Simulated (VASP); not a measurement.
# TiCo (Pm-3m) in VASP: further runs

TiCo is run at these levels: PBEsol; tasks: single point, relaxation of cell and atoms.

Everything below comes from runs of VASP 6.6.1. Logs are shortened: lines on timing, memory, paths and dates and some standing lists are left out, and cuts for length are marked.

## (1) The cell of the first run

The structure is cubic, space group Pm-3m (No. 221). Conventional cell: a = 2.939 Å, b = 2.939 Å, c = 2.939 Å, α = 90.00°, β = 90.00°, γ = 90.00°. Ti (site symmetry m-3m) has 8 Co at 2.54 Å and 6 Ti at 2.94 Å within 3.4 Å. Within 3.4 Å of Co (site symmetry m-3m) lie 8 Ti at 2.54 Å and 6 Co at 2.94 Å.

## (2) Single point, PBEsol, collinear spin, ferromagnetic start

INCAR reads:

```
  PREC = Accurate
  ENCUT = 600
  EDIFF = 1E-6
  ISMEAR = 0
  SIGMA = 0.1
  LREAL = F
  LASPH = T
  NELM = 200
  ALGO = Normal
  ISIF = 2
  LWAVE = F
  LCHARG = F
  ISPIN = 2
  MAGMOM = 0 0.27
  LORBIT = 11
  LMAXMIX = 4
  GGA = PS
  NBANDS = 22
  GGA_COMPAT = F
```

KPOINTS reads:

```
regular mesh
0
Gamma
  14 14 14
```

POSCAR reads:

```
TiCo
1.0
    2.9385387605      0.0000000000      0.0000000000
    0.0000000000      2.9385387605      0.0000000000
    0.0000000000      0.0000000000      2.9385387605
Ti Co
1 1
Direct
    0.5000000000      0.5000000000      0.5000000000
    0.0000000000      0.0000000000      0.0000000000
```

Potentials or basis: VASP PAW PBE potentials, release 64 (Ti_sv, Co).

Launch:

```bash
cat potpaw_PBE.64/Ti_sv/POTCAR potpaw_PBE.64/Co/POTCAR > POTCAR
mpirun -np 1 vasp_std > vasp.out
```

OUTCAR:

```text
PREC = Accurate
   ENCUT = 600
   EDIFF = 1E-6
   ISMEAR = 0
   LREAL = F
   LASPH = T
   NELM = 200
   ISIF = 2
   ISPIN = 2
   LORBIT = 11
   GGA = PS

 ion  position               nearest neighbor table
   1  0.500  0.500  0.500-   2 2.54   2 2.54   2 2.54   2 2.54   2 2.54   2 2.54   2 2.54   2 2.54

   2  0.000  0.000  0.000-   1 2.54   1 2.54   1 2.54   1 2.54   1 2.54   1 2.54   1 2.54   1 2.54

  LATTYP: Found a simple cubic cell.
 ALAT       =     2.9385387605

  Lattice vectors:

 A1 = (   2.9385387605,   0.0000000000,   0.0000000000)
 A2 = (   0.0000000000,   2.9385387605,   0.0000000000)
 A3 = (   0.0000000000,   0.0000000000,   2.9385387605)

Analysis of symmetry for initial positions (statically):
=====================================================================
 Subroutine PRICEL returns:
 Original cell was already a primitive cell.

 Routine SETGRP: Setting up the symmetry group for a
 simple cubic supercell.

 Subroutine GETGRP returns: Found 48 space group operations
 (whereof 48 operations were pure point group operations)
 out of a pool of 48 trial point group operations.

The static configuration has the point symmetry O_h .

Analysis of symmetry for dynamics (positions and initial velocities):
=====================================================================
 Subroutine PRICEL returns:
 Original cell was already a primitive cell.

 Routine SETGRP: Setting up the symmetry group for a
 simple cubic supercell.

 Subroutine GETGRP returns: Found 48 space group operations
 (whereof 48 operations were pure point group operations)
 out of a pool of 48 trial point group operations.

The dynamic configuration has the point symmetry O_h .

Analysis of structural, dynamic, and magnetic symmetry:
=====================================================================
 Subroutine PRICEL returns:
 Original cell was already a primitive cell.

 Routine SETGRP: Setting up the symmetry group for a
 simple cubic supercell.

 Subroutine GETGRP returns: Found 48 space group operations
 (whereof 48 operations were pure point group operations)
 out of a pool of 48 trial point group operations.

The overall configuration has the point symmetry O_h .

 Subroutine INISYM returns: Found 48 space group operations
 (whereof 48 operations are pure point group operations),
 and found     1 'primitive' translations

----------------------------------------------------------------------------------------

                                     Primitive cell

  volume of cell :      25.3743

  direct lattice vectors                    reciprocal lattice vectors
     2.938538761  0.000000000  0.000000000     0.340305193  0.000000000  0.000000000
     0.000000000  2.938538761  0.000000000     0.000000000  0.340305193  0.000000000
     0.000000000  0.000000000  2.938538761     0.000000000  0.000000000  0.340305193

  length of vectors
     2.938538761  2.938538761  2.938538761     0.340305193  0.340305193  0.340305193

  position of ions in fractional coordinates (direct lattice)
     0.500000000  0.500000000  0.500000000
     0.000000000  0.000000000  0.000000000

  ion indices of the primitive-cell ions
   primitive index   ion index
                 1           1
                 2           2

----------------------------------------------------------------------------------------

 KPOINTS: regular mesh

Automatic generation of k-mesh.
 Grid dimensions read from file:
 generate k-points for:   14   14   14

 Generating k-lattice:

  Cartesian coordinates                     Fractional coordinates (reciprocal lattice)
     0.024307514  0.000000000  0.000000000     0.071428571  0.000000000  0.000000000
     0.000000000  0.024307514  0.000000000     0.000000000  0.071428571  0.000000000
     0.000000000  0.000000000  0.024307514     0.000000000  0.000000000  0.071428571

  Length of vectors
     0.024307514  0.024307514  0.024307514

  Shift w.r.t. Gamma in fractional coordinates (k-lattice)
     0.000000000  0.000000000  0.000000000

 Subroutine IBZKPT returns following result:
 ===========================================

 Found    120 irreducible k-points:

 Following reciprocal coordinates:
            Coordinates               Weight
  0.000000  0.000000  0.000000      1.000000
  0.071429  0.000000  0.000000      6.000000
  0.142857  0.000000  0.000000      6.000000
  0.214286  0.000000  0.000000      6.000000
  0.285714  0.000000  0.000000      6.000000
  0.357143  0.000000  0.000000      6.000000
[... 16 lines left out ...]
  0.285714  0.214286  0.000000     24.000000
  0.357143  0.214286  0.000000     24.000000
 [... further k-points ...]
   k-points           NKPTS =    120   k-points in BZ     NKDIM =    120   number of bands    NBANDS=     22
   number of dos      NEDOS =    301   number of ions     NIONS =      2
   total plane-waves  NPLWV =  13824
   dimension x,y,z NGX =    24 NGY =   24 NGZ =   24
   dimension x,y,z NGXF=    48 NGYF=   48 NGZF=   48
   ions per type =               1   1
   NGX,Y,Z   is equivalent  to a cutoff of  13.58, 13.58, 13.58 a.u.
   NGXF,Y,Z  is equivalent  to a cutoff of  27.16, 27.16, 27.16 a.u.
 SYSTEM =  unknown system
   PREC   = accura    normal or accurate (medium, high low for compatibility)
   ISTART =      0    job   : 0-new  1-cont  2-samecut
   ICHARG =      2    charge: 1-file 2-atom 10-const
   ISPIN  =      2    spin polarized calculation?
   LNONCOLLINEAR =      F non collinear calculations
   LSORBIT =      F    spin-orbit coupling
   LASPH  =      T    aspherical Exc in radial PAW
   ENCUT  =  600.0 eV  44.10 Ry    6.64 a.u.   5.87  5.87  5.87*2*pi/ulx,y,z
   NELM   =    200;   NELMIN=  2; NELMDL= -5     # of ELM steps
   EDIFF  = 0.1E-05   stopping-criterion for ELM
   LREAL  =      F    real-space projection
   EDIFFG = 0.1E-04   stopping-criterion for IOM
   NSW    =      0    number of steps for IOM
   IBRION =     -1    ionic relax: 0-MD 1-quasi-New 2-CG
   NFREE  =      0    steps in history (QN), initial steepest desc. (CG)
   ISIF   =      2    stress and relaxation
   ISYM   =      2    0-nonsym 1-usesym 2-fastsym
   POTIM  = 0.5000    time-step for ionic-motion
   TEBEG  =    0.0;   TEEND  =   0.0 temperature during run
   PSTRESS=    0.0 pullay stress
   NELECT =      21.0000    total number of electrons
   NUPDOWN=      -1.0000    fix difference up-down
   EMIN   =  10.00;   EMAX   =-10.00  energy-range for DOS
   EFERMI =   0.00;   METHOD = LEGACY
   ISMEAR =     0;   SIGMA  =   0.10  broadening in eV -4-tet -1-fermi 0-gaus
   EFERMI_NEDOS =   21; number of points for ismear=-14 and -15
   IALGO  =     38    algorithm
   IMIX   =      4    mixing-type and parameters
     AMIX     =   0.40;   BMIX     =  1.00
     AMIX_MAG =   1.60;   BMIX_MAG =  1.00
  volume/ion in A,a.u.               =      12.69        85.62
  Fermi-wavevector in a.u.,A,eV,Ry     =   1.537033  2.904571 32.143359  2.362470
  Thomas-Fermi vector in A             =   2.643598
   LORBIT       =     11    0 simple, 1 ext, 2 COOP (PROOUT), +10 PAW based schemes
   GGA     = PS    functional components
   LHFCALC =     F    Hartree Fock is set to
   AEXX    =    0.0000 exact exchange contribution
   IVDW    =     0    specifies the selected vdW correction
   LEPSILON=     F    determine dielectric tensor
   LRPA    =     F    only Hartree local field effects (RPA)
 spin polarized calculation
 Gauss-broadening in eV      SIGMA  =   0.10
  energy-cutoff  :      600.00
  volume of cell :       25.37
 maximum number of plane-waves:       876
 NGX is ok and might be reduce to    24
   NGX = 11   NGY = 11   NGZ = 11

 number of electron      21.0000006 magnetization       0.5771750

 Free energy of the ion-electron system (eV)
  ---------------------------------------------------
  ext. energy  EPLUGINS =         0.00000000
  ---------------------------------------------------
  free energy    TOTEN  =       -16.90643648 eV

  energy without entropy =      -16.89474908  energy(sigma->0) =      -16.90059278

 E-fermi :  10.4182     XC(G=0): -12.9942

 val. band max:       10.4149309008   @ k =   0.5000   0.4286   0.3571
 cond. band min:      10.4208001623   @ k =   0.3571   0.1429   0.0714
 fundamental gap:      0.0058692615
 Fermi energy:        10.4182489596

 spin component 1

 k-point     1 :       0.0000    0.0000    0.0000
  band No.  band energies     occupation
      1     -46.4593      1.00000
      2     -22.6357      1.00000
      3     -22.6357      1.00000
      4     -22.6357      1.00000
      5       2.5023      1.00000
      6       6.1416      1.00000
[... 14 lines left out ...]
     21      30.7308      0.00000
     22      31.6935      0.00000

 k-point     2 :       0.0714    0.0000    0.0000
  band No.  band energies     occupation
      1     -46.4573      1.00000
      2     -22.6540      1.00000
      3     -22.6344      1.00000
      4     -22.6344      1.00000
      5       2.6083      1.00000
      6       6.1866      1.00000
[... 14 lines left out ...]
     21      31.0436      0.00000
     22      31.4383      0.00000

 k-point     3 :       0.1429    0.0000    0.0000
  band No.  band energies     occupation
      1     -46.4518      1.00000
      2     -22.7048      1.00000
      3     -22.6308      1.00000
      4     -22.6308      1.00000
      5       2.9203      1.00000
      6       6.3185      1.00000
[... 14 lines left out ...]
     21      30.8939      0.00000
     22      31.8157      0.00000
[... 476 lines left out ...]
 k-point    23 :       0.2857    0.2143    0.0000
  band No.  band energies     occupation
      1     -46.4204      1.00000
      2     -22.8403      1.00000
      3     -22.7529      1.00000
      4     -22.6078      1.00000
      5       4.7519      1.00000
      6       6.7756      1.00000
[... 14 lines left out ...]
     21      29.4404      0.00000
     22      31.1225      0.00000

 k-point    24 :       0.3571    0.2143    0.0000
  band No.  band energies     occupation
      1     -46.4127      1.00000
      2     -22.9087      1.00000
      3     -22.7455      1.00000
      4     -22.6020      1.00000
      5       5.3268      1.00000
      6       6.7935      1.00000
[... 14 lines left out ...]
     21      28.9196      0.00000
     22      30.6534      0.00000

 [... further k-points ...]

 spin component 2

 k-point     1 :       0.0000    0.0000    0.0000
  band No.  band energies     occupation
      1     -46.4572      1.00000
      2     -22.6344      1.00000
      3     -22.6344      1.00000
      4     -22.6344      1.00000
      5       2.5210      1.00000
      6       6.5374      1.00000
[... 14 lines left out ...]
     21      30.8441      0.00000
     22      31.6518      0.00000

 k-point     2 :       0.0714    0.0000    0.0000
  band No.  band energies     occupation
      1     -46.4553      1.00000
      2     -22.6527      1.00000
      3     -22.6331      1.00000
      4     -22.6331      1.00000
      5       2.6272      1.00000
      6       6.5874      1.00000
[... 14 lines left out ...]
     21      31.1587      0.00000
     22      31.3956      0.00000

 k-point     3 :       0.1429    0.0000    0.0000
  band No.  band energies     occupation
      1     -46.4497      1.00000
      2     -22.7038      1.00000
      3     -22.6295      1.00000
      4     -22.6295      1.00000
      5       2.9396      1.00000
      6       6.7302      1.00000
[... 14 lines left out ...]
     21      30.8486      0.00000
     22      31.7879      0.00000
[... 476 lines left out ...]
 k-point    23 :       0.2857    0.2143    0.0000
  band No.  band energies     occupation
      1     -46.4182      1.00000
      2     -22.8400      1.00000
      3     -22.7522      1.00000
      4     -22.6064      1.00000
      5       4.7901      1.00000
      6       7.1718      1.00000
[... 14 lines left out ...]
     21      29.4148      0.00000
     22      31.1726      0.00000

 k-point    24 :       0.3571    0.2143    0.0000
  band No.  band energies     occupation
      1     -46.4105      1.00000
      2     -22.9088      1.00000
      3     -22.7448      1.00000
      4     -22.6006      1.00000
      5       5.3922      1.00000
      6       7.1176      1.00000
[... 14 lines left out ...]
     21      28.8899      0.00000
     22      30.7166      0.00000

 [... further k-points ...]
[... 5 lines left out ...]
  --------------------------------------------------------------------------------------
  -------------------------------------------------------------------------------------
  Total       -0.1155661     -0.1155661     -0.1155661     -0.0000000     -0.0000000      0.0000000
  in kB       -7.2970432     -7.2970432     -7.2970432     -0.0000000     -0.0000000      0.0000000
  external PRESSURE =      -7.2970432 kB  Pullay stress =       0.0000000 kB

 VOLUME and BASIS-vectors are now :
 -----------------------------------------------------------------------------
  energy-cutoff  :      600.00
  volume of cell :       25.37
      direct lattice vectors                 reciprocal lattice vectors
     2.938538761  0.000000000  0.000000000     0.340305193  0.000000000  0.000000000
     0.000000000  2.938538761  0.000000000     0.000000000  0.340305193  0.000000000
     0.000000000  0.000000000  2.938538761     0.000000000  0.000000000  0.340305193

 POSITION                                       TOTAL-FORCE (eV/Angst)
 -----------------------------------------------------------------------------------
      1.46927      1.46927      1.46927         0.000000      0.000000      0.000000
      0.00000      0.00000      0.00000         0.000000      0.000000      0.000000
 -----------------------------------------------------------------------------------
    total drift:                                0.000000      0.000000     -0.000000

  FREE ENERGIE OF THE ION-ELECTRON SYSTEM (eV)
  ---------------------------------------------------
  free  energy   TOTEN  =       -16.9064364793 eV

  energy  without entropy=      -16.8947490799  energy(sigma->0) =      -16.90059278

 total charge

# of ion       s       p       d       tot
------------------------------------------
    1        2.260   6.197   1.901  10.358
    2        0.542   0.480   7.355   8.378
--------------------------------------------------
tot          2.802   6.678   9.257  18.736

 magnetization (x)

# of ion       s       p       d       tot
------------------------------------------
    1       -0.002  -0.007  -0.000  -0.009
    2        0.022  -0.002   0.589   0.609
--------------------------------------------------
tot          0.020  -0.009   0.588   0.599
```

Wall time 5.2 min (1 thread of Oxide Virtual Turin-like, shared host); peak memory 0.21 GiB.

Results:

```
Free energy                                           : -16.9064 eV
Pressure                                              : -0.7 GPa
Net moment                                            : 0.58 μB per cell
Site moments                                          : Ti -0.01; Co +0.61 μB
Valence electrons inside the program's atomic spheres : Ti 10.36; Co 8.38
```

Levels at points of the mesh, in eV from the Fermi level:
Spin up:
| k point | band 9 | band 10 | band 11 | band 12 | band 13 | band 14 |
| --- | --- | --- | --- | --- | --- | --- |
| (0.00, 0.00, 0.00) | -1.80 | -1.80 | 0.60 | 0.60 | 2.85 | 2.85 |
| (0.50, 0.00, 0.00) | -1.90 | -1.39 | -0.86 | -0.29 | 0.65 | 0.65 |
| (0.50, 0.50, 0.00) | -1.18 | -0.55 | 0.68 | 0.68 | 1.20 | 2.65 |
| (0.50, 0.50, 0.50) | -2.26 | -2.26 | -1.15 | -1.15 | 3.35 | 3.35 |
Spin down:
```
           k point  band 6  band 7  band 8  band 9  band 10  band 11  band 12  band 13  band 14  band 15
(0.00, 0.00, 0.00)   -3.88   -3.88   -1.42   -1.42    -1.42     0.96     0.96     2.93     2.93     2.93
(0.50, 0.00, 0.00)   -3.92   -2.24   -1.49   -1.49    -0.96    -0.91     0.43     0.67     0.67     2.35
(0.50, 0.50, 0.00)   -3.90   -2.46   -2.46   -0.27     0.11     0.69     0.69     1.33     2.79     2.79
(0.50, 0.50, 0.50)   -2.44   -2.44   -2.24   -2.24    -2.24    -0.24    -0.24     3.32     3.32     7.51
```

Caveat: the PAW data sets were made with another functional, which shifts forces and pressure a little.

## (3) Relaxation of cell and atoms, PBEsol, collinear spin, ferromagnetic start

This run uses another cell than the first one, of 12.64 Å³/atom.

INCAR reads:

```
PREC = Accurate ; ENCUT = 600
EDIFF = 1E-7 ; ISMEAR = 0
SIGMA = 0.1 ; LREAL = F
LASPH = T ; NELM = 200
ALGO = Normal ; ISIF = 3
LWAVE = F ; LCHARG = F
ISPIN = 2 ; MAGMOM = 0 0.27
LORBIT = 11 ; LMAXMIX = 4
GGA = PS ; IBRION = 2
NSW = 80 ; EDIFFG = -0.01
GGA_COMPAT = F ; NELMIN = 4
```

KPOINTS is that of step 2.

POSCAR reads:

```
TiCo
1.0
    2.9352022524      0.0000000000      0.0000000000
    0.0000000000      2.9352022524      0.0000000000
    0.0000000000      0.0000000000      2.9352022524
Ti Co
1 1
Direct
    0.5000000000      0.5000000000      0.5000000000
    0.0000000000      0.0000000000      0.0000000000
```

Potentials or basis: VASP PAW PBE potentials, release 64 (Ti_sv, Co).

Launch:

```bash
cat potpaw_PBE.64/Ti_sv/POTCAR potpaw_PBE.64/Co/POTCAR > POTCAR
mpirun -np 1 vasp_std > vasp.out
```

It took 2.5 min on 1 thread of Oxide Virtual Turin-like, shared host; peak memory 0.19 GiB.

It converged, with:

| Property | Result |
| --- | --- |
| Free energy | -16.9066 eV |
| Pressure after relaxing | -0.1 GPa |
| Net moment | 0.57 μB per cell |
| Site moments | Ti -0.01; Co +0.60 μB |
| Valence electrons inside the program's atomic spheres | Ti 10.36; Co 8.38 |

Final structure:
```
Ti Co
1.0
     2.93520    0.00000    0.00000
     0.00000    2.93520    0.00000
     0.00000    0.00000    2.93520
Ti Co
1 1
Cartesian
  1.4676 1.4676 1.4676
  0.0000 0.0000 0.0000
```

Levels at points of the mesh, in eV from the Fermi level:
Spin up:
```tsv
k point	band 8	band 9	band 10	band 11	band 12	band 13	band 14
(0.00, 0.00, 0.00)	-1.80	-1.80	-1.80	0.61	0.61	2.86	2.86
(0.50, 0.00, 0.00)	-1.90	-1.90	-1.39	-0.86	-0.28	0.65	0.65
(0.50, 0.50, 0.00)	-2.77	-1.17	-0.54	0.69	0.69	1.20	2.66
(0.50, 0.50, 0.50)	-2.27	-2.27	-2.27	-1.14	-1.14	3.36	3.36
```
Spin down:
| k point | band 6 | band 7 | band 8 | band 9 | band 10 | band 11 | band 12 | band 13 | band 14 |
| --- | --- | --- | --- | --- | --- | --- | --- | --- | --- |
| (0.00, 0.00, 0.00) | -3.90 | -3.90 | -1.43 | -1.43 | -1.43 | 0.96 | 0.96 | 2.94 | 2.94 |
| (0.50, 0.00, 0.00) | -3.93 | -2.26 | -1.50 | -1.50 | -0.96 | -0.91 | 0.43 | 0.67 | 0.67 |
| (0.50, 0.50, 0.00) | -3.92 | -2.48 | -2.48 | -0.28 | 0.11 | 0.70 | 0.70 | 1.33 | 2.81 |
| (0.50, 0.50, 0.50) | -2.45 | -2.45 | -2.25 | -2.25 | -2.25 | -0.25 | -0.25 | 3.34 | 3.34 |

Caveat: the relaxation stopped at its first step, so nothing moved; the PAW data sets were made with another functional, which shifts forces and pressure a little.
